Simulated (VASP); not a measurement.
# Mo3Ru (P-6m2) in VASP: single point with PBE

Aim: the single point of Mo3Ru with PBE.

Program: VASP 6.6.1. These are calculated values, not measurements. Logs are shortened: lines on timing, memory, paths and dates and some standing lists are left out, and cuts for length are marked.

## Step 1: The cell of the first run

It takes space group P-6m2 (No. 187, hexagonal). The conventional cell has a = 2.767 Å, b = 2.767 Å, c = 9.318 Å, α = 90.00°, β = 90.00°, γ = 120.00°. Within 3.6 Å of Mo (site symmetry 3m) lie 3 Ru at 2.73 Å and 9 Mo at 2.77 to 2.92 Å. Mo (site symmetry -6m2) has 12 Mo at 2.77 to 2.92 Å within 3.6 Å. Ru (site symmetry -6m2) has 6 Mo at 2.73 Å and 6 Ru at 2.77 Å within 3.6 Å.

## Step 2: Single point, PBE, collinear spin, ferromagnetic start

INCAR

```
SYSTEM = Mo3Ru
  PREC = Accurate
  ENCUT = 500
  EDIFF = 1E-6
  ISMEAR = 0
  SIGMA = 0.1
  LREAL = .False.
  LASPH = .True.
  NELM = 200
  ALGO = Normal
  ISIF = 2
  LWAVE = .False.
  LCHARG = .False.
  ISPIN = 2
  MAGMOM = 1 1 1 1
  LORBIT = 11
  LMAXMIX = 4
  GGA = PE
  NBANDS = 40
  GGA_COMPAT = .False.
```

KPOINTS

```
Automatic mesh
0
Gamma
  6 6 2
  0 0 0
```

POSCAR

```
Mo3Ru
1.0
    2.7665138818      0.0000000000      0.0000000000
   -1.3832569409      2.3958713016      0.0000000000
    0.0000000000      0.0000000000      9.3181153393
Mo Ru
3 1
Direct
    0.3333333333      0.6666666667      0.7376231677
    0.3333333333      0.6666666667      0.2623768323
    0.6666666667      0.3333333333      0.0000000000
    0.6666666667      0.3333333333      0.5000000000
```

Potentials or basis: VASP PAW PBE potentials, release 64 (Mo_sv, Ru_pv).

Started as:

```bash
$ cat potpaw_PBE.64/Mo_sv/POTCAR potpaw_PBE.64/Ru_pv/POTCAR > POTCAR
$ mpirun -np 1 vasp_std > vasp.out
```

OUTCAR:

```text
SYSTEM = Mo3Ru
   PREC = Accurate
   ENCUT = 500
   EDIFF = 1E-6
   ISMEAR = 0
   LREAL = .False.
   LASPH = .True.
   NELM = 200
   ISIF = 2
   ISPIN = 2
   LORBIT = 11
   GGA = PE

 ion  position               nearest neighbor table
   1  0.333  0.667  0.738-   4 2.73   4 2.73   4 2.73   3 2.92   3 2.92   3 2.92
   2  0.333  0.667  0.262-   4 2.73   4 2.73   4 2.73   3 2.92   3 2.92   3 2.92
   3  0.667  0.333  0.000-   1 2.92   2 2.92   1 2.92   2 2.92   1 2.92   2 2.92
   4  0.667  0.333  0.500-   1 2.73   2 2.73   1 2.73   2 2.73   1 2.73   2 2.73

  LATTYP: Found a hexagonal cell.
 ALAT       =     2.7665138818
 C/A-ratio  =     3.3681794986

  Lattice vectors:

 A1 = (   2.7665138818,   0.0000000000,   0.0000000000)
 A2 = (  -1.3832569409,   2.3958713016,   0.0000000000)
 A3 = (   0.0000000000,   0.0000000000,   9.3181153393)

Analysis of symmetry for initial positions (statically):
=====================================================================
 Subroutine PRICEL returns:
 Original cell was already a primitive cell.

 Routine SETGRP: Setting up the symmetry group for a
 hexagonal supercell.

 Subroutine GETGRP returns: Found 12 space group operations
 (whereof 12 operations were pure point group operations)
 out of a pool of 24 trial point group operations.

The static configuration has the point symmetry D_3h.

Analysis of symmetry for dynamics (positions and initial velocities):
=====================================================================
 Subroutine PRICEL returns:
 Original cell was already a primitive cell.

 Routine SETGRP: Setting up the symmetry group for a
 hexagonal supercell.

 Subroutine GETGRP returns: Found 12 space group operations
 (whereof 12 operations were pure point group operations)
 out of a pool of 24 trial point group operations.

The dynamic configuration has the point symmetry D_3h.

Analysis of structural, dynamic, and magnetic symmetry:
=====================================================================
 Subroutine PRICEL returns:
 Original cell was already a primitive cell.

 Routine SETGRP: Setting up the symmetry group for a
 hexagonal supercell.

 Subroutine GETGRP returns: Found 12 space group operations
 (whereof 12 operations were pure point group operations)
 out of a pool of 24 trial point group operations.

The overall configuration has the point symmetry D_3h.

 Subroutine INISYM returns: Found 12 space group operations
 (whereof 12 operations are pure point group operations),
 and found     1 'primitive' translations

----------------------------------------------------------------------------------------

                                     Primitive cell

  volume of cell :      61.7624

  direct lattice vectors                    reciprocal lattice vectors
     2.766513882  0.000000000  0.000000000     0.361465745  0.208692345  0.000000000
    -1.383256941  2.395871302  0.000000000     0.000000000  0.417384690  0.000000000
     0.000000000  0.000000000  9.318115339     0.000000000  0.000000000  0.107317839

  length of vectors
     2.766513882  2.766513882  9.318115339     0.417384690  0.417384690  0.107317839

  position of ions in fractional coordinates (direct lattice)
     0.333333333  0.666666667  0.737623168
     0.333333333  0.666666667  0.262376832
     0.666666667  0.333333333  0.000000000
     0.666666667  0.333333333  0.500000000

  ion indices of the primitive-cell ions
   primitive index   ion index
                 1           1
                 2           2
                 3           3
                 4           4

----------------------------------------------------------------------------------------

 KPOINTS: Automatic mesh

Automatic generation of k-mesh.
 Grid dimensions read from file:
 generate k-points for:    6    6    2

 Generating k-lattice:

  Cartesian coordinates                     Fractional coordinates (reciprocal lattice)
     0.060244291  0.034782057  0.000000000     0.166666667  0.000000000  0.000000000
     0.000000000  0.069564115  0.000000000     0.000000000  0.166666667  0.000000000
     0.000000000  0.000000000  0.053658919     0.000000000  0.000000000  0.500000000

  Length of vectors
     0.069564115  0.069564115  0.053658919

  Shift w.r.t. Gamma in fractional coordinates (k-lattice)
     0.000000000  0.000000000  0.000000000

 Subroutine IBZKPT returns following result:
 ===========================================

 Found     14 irreducible k-points:

 Following reciprocal coordinates:
            Coordinates               Weight
  0.000000  0.000000  0.000000      1.000000
  0.166667  0.000000  0.000000      6.000000
  0.333333  0.000000  0.000000      6.000000
  0.500000  0.000000  0.000000      3.000000
  0.166667  0.166667  0.000000      6.000000
  0.333333  0.166667  0.000000     12.000000
  0.333333  0.333333  0.000000      2.000000
  0.000000  0.000000  0.500000      1.000000
  0.166667  0.000000  0.500000      6.000000
  0.333333  0.000000  0.500000      6.000000
  0.500000  0.000000  0.500000      3.000000
  0.166667  0.166667  0.500000      6.000000
  0.333333  0.166667  0.500000     12.000000
  0.333333  0.333333  0.500000      2.000000
   k-points           NKPTS =     14   k-points in BZ     NKDIM =     14   number of bands    NBANDS=     40
   number of dos      NEDOS =    301   number of ions     NIONS =      4
   total plane-waves  NPLWV =  28000
   dimension x,y,z NGX =    20 NGY =   20 NGZ =   70
   dimension x,y,z NGXF=    40 NGYF=   40 NGZF=  140
   ions per type =               3   1
   NGX,Y,Z   is equivalent  to a cutoff of  12.02, 12.02, 12.49 a.u.
   NGXF,Y,Z  is equivalent  to a cutoff of  24.04, 24.04, 24.98 a.u.
 SYSTEM =  Mo3Ru
   PREC   = accura    normal or accurate (medium, high low for compatibility)
   ISTART =      0    job   : 0-new  1-cont  2-samecut
   ICHARG =      2    charge: 1-file 2-atom 10-const
   ISPIN  =      2    spin polarized calculation?
   LNONCOLLINEAR =      F non collinear calculations
   LSORBIT =      F    spin-orbit coupling
   LASPH  =      T    aspherical Exc in radial PAW
   ENCUT  =  500.0 eV  36.75 Ry    6.06 a.u.   5.04  5.04 16.99*2*pi/ulx,y,z
   NELM   =    200;   NELMIN=  2; NELMDL= -5     # of ELM steps
   EDIFF  = 0.1E-05   stopping-criterion for ELM
   LREAL  =      F    real-space projection
   EDIFFG = 0.1E-04   stopping-criterion for IOM
   NSW    =      0    number of steps for IOM
   IBRION =     -1    ionic relax: 0-MD 1-quasi-New 2-CG
   NFREE  =      0    steps in history (QN), initial steepest desc. (CG)
   ISIF   =      2    stress and relaxation
   ISYM   =      2    0-nonsym 1-usesym 2-fastsym
   POTIM  = 0.5000    time-step for ionic-motion
   TEBEG  =    0.0;   TEEND  =   0.0 temperature during run
   PSTRESS=    0.0 pullay stress
   NELECT =      56.0000    total number of electrons
   NUPDOWN=      -1.0000    fix difference up-down
   EMIN   =  10.00;   EMAX   =-10.00  energy-range for DOS
   EFERMI =   0.00;   METHOD = LEGACY
   ISMEAR =     0;   SIGMA  =   0.10  broadening in eV -4-tet -1-fermi 0-gaus
   EFERMI_NEDOS =   21; number of points for ismear=-14 and -15
   IALGO  =     38    algorithm
   IMIX   =      4    mixing-type and parameters
     AMIX     =   0.40;   BMIX     =  1.00
     AMIX_MAG =   1.60;   BMIX_MAG =  1.00
  volume/ion in A,a.u.               =      15.44       104.20
  Fermi-wavevector in a.u.,A,eV,Ry     =   1.584514  2.994297 34.159931  2.510684
  Thomas-Fermi vector in A             =   2.684120
   LORBIT       =     11    0 simple, 1 ext, 2 COOP (PROOUT), +10 PAW based schemes
   GGA     = PE    functional components
   LHFCALC =     F    Hartree Fock is set to
   AEXX    =    0.0000 exact exchange contribution
   IVDW    =     0    specifies the selected vdW correction
   LEPSILON=     F    determine dielectric tensor
   LRPA    =     F    only Hartree local field effects (RPA)
 spin polarized calculation
 Gauss-broadening in eV      SIGMA  =   0.10
  energy-cutoff  :      500.00
  volume of cell :       61.76
 maximum number of plane-waves:      1582
   NGX = 11   NGY = 11   NGZ = 33

 number of electron      55.9999999 magnetization       0.0012681

 Free energy of the ion-electron system (eV)
  ---------------------------------------------------
  ext. energy  EPLUGINS =         0.00000000
  ---------------------------------------------------
  free energy    TOTEN  =       -40.97879984 eV

  energy without entropy =      -40.94450934  energy(sigma->0) =      -40.96165459

 E-fermi :  12.0786     XC(G=0): -13.4139

 val. band max:       12.0463810034   @ k =   0.5000   0.0000   0.5000
 cond. band min:      12.1036120010   @ k =   0.0000   0.0000   0.5000
 fundamental gap:      0.0572309976
 Fermi energy:        12.0786290234

 spin component 1

 k-point     1 :       0.0000    0.0000    0.0000
  band No.  band energies     occupation
      1     -48.8515      1.00000
      2     -48.8242      1.00000
      3     -48.7193      1.00000
      4     -30.5790      1.00000
      5     -30.2430      1.00000
      6     -30.2430      1.00000
[... 32 lines left out ...]
     39      15.1877      0.00000
[... 558 lines left out ...]
     39      20.8858      0.00000
     40      21.0030      0.00000
 Fermi energy:        12.0786290234

 spin component 2

 k-point     1 :       0.0000    0.0000    0.0000
  band No.  band energies     occupation
      1     -48.8513      1.00000
      2     -48.8240      1.00000
      3     -48.7191      1.00000
      4     -30.5790      1.00000
      5     -30.2430      1.00000
      6     -30.2430      1.00000
[... 32 lines left out ...]
     39      15.1879      0.00000
[... 558 lines left out ...]
     39      20.8860      0.00000
     40      21.0031      0.00000

------------------------ aborting loop because EDIFF is reached ----------------------------------------

  FORCE on cell =-STRESS in cart. coord.  units (eV):
  Direction    XX          YY          ZZ          XY          YZ          ZX
  --------------------------------------------------------------------------------------
  -------------------------------------------------------------------------------------
  Total        0.3784046      0.3784046     -0.4118606      0.0000000      0.0000000     -0.0000000
  in kB        9.8161818      9.8161818    -10.6840625      0.0000000      0.0000000     -0.0000000
  external PRESSURE =       2.9827670 kB  Pullay stress =       0.0000000 kB

 VOLUME and BASIS-vectors are now :
 -----------------------------------------------------------------------------
  energy-cutoff  :      500.00
  volume of cell :       61.76
      direct lattice vectors                 reciprocal lattice vectors
     2.766513882  0.000000000  0.000000000     0.361465745  0.208692345  0.000000000
    -1.383256941  2.395871302  0.000000000     0.000000000  0.417384690  0.000000000
     0.000000000  0.000000000  9.318115339     0.000000000  0.000000000  0.107317839

 POSITION                                       TOTAL-FORCE (eV/Angst)
 -----------------------------------------------------------------------------------
     -0.00000      1.59725      6.87326         0.000000     -0.000000      0.030871
     -0.00000      1.59725      2.44486         0.000000      0.000000     -0.030871
      1.38326      0.79862      0.00000         0.000000     -0.000000      0.000000
      1.38326      0.79862      4.65906        -0.000000     -0.000000      0.000000
 -----------------------------------------------------------------------------------
    total drift:                                0.000000     -0.000000     -0.000000

  FREE ENERGIE OF THE ION-ELECTRON SYSTEM (eV)
  ---------------------------------------------------
  free  energy   TOTEN  =       -40.9787998383 eV

  energy  without entropy=      -40.9445093442  energy(sigma->0) =      -40.96165459

 total charge

# of ion       s       p       d       tot
------------------------------------------
    1        2.378   6.180   3.942  12.500
    2        2.378   6.180   3.942  12.500
    3        2.379   6.188   3.885  12.451
    4        0.399   6.280   5.984  12.664
--------------------------------------------------
tot          7.534  24.829  17.754  50.116

 magnetization (x)

# of ion       s       p       d       tot
------------------------------------------
    1        0.000   0.000   0.000   0.000
    2        0.000   0.000   0.000   0.000
    3        0.000   0.000   0.000   0.000
    4       -0.000   0.000   0.000   0.000
--------------------------------------------------
tot          0.000   0.000   0.001   0.001
```

Wall time 2 min (1 thread of Intel Xeon 8481C, shared host); peak memory 0.21 GiB.

Results:

```
Free energy                                           : -40.9788 eV
Pressure                                              : 0.3 GPa
Largest force                                         : 0.031 eV/Å
Band gap on the k mesh                                : zero (filled and empty bands overlap)
Net moment                                            : 0.00 μB per cell
Valence electrons inside the program's atomic spheres : Mo 12.50, 12.45 (each value once); Ru 12.66
```

Forces on the atoms (eV/Å):
```
Mo   0.000  0.000  0.031
Mo   0.000  0.000 -0.031
Mo   0.000  0.000  0.000
Ru   0.000  0.000  0.000
```

Stress tensor (GPa, compression positive):
```
 0.98  0.00  0.00
 0.00  0.98  0.00
 0.00  0.00 -1.07
```

Caveat: the k points lie up to 0.44 Å⁻¹ apart, too coarse for converged energies and pressures of a metal.

The gap in the log of VASP goes by the Fermi energy; the results here count the filled bands.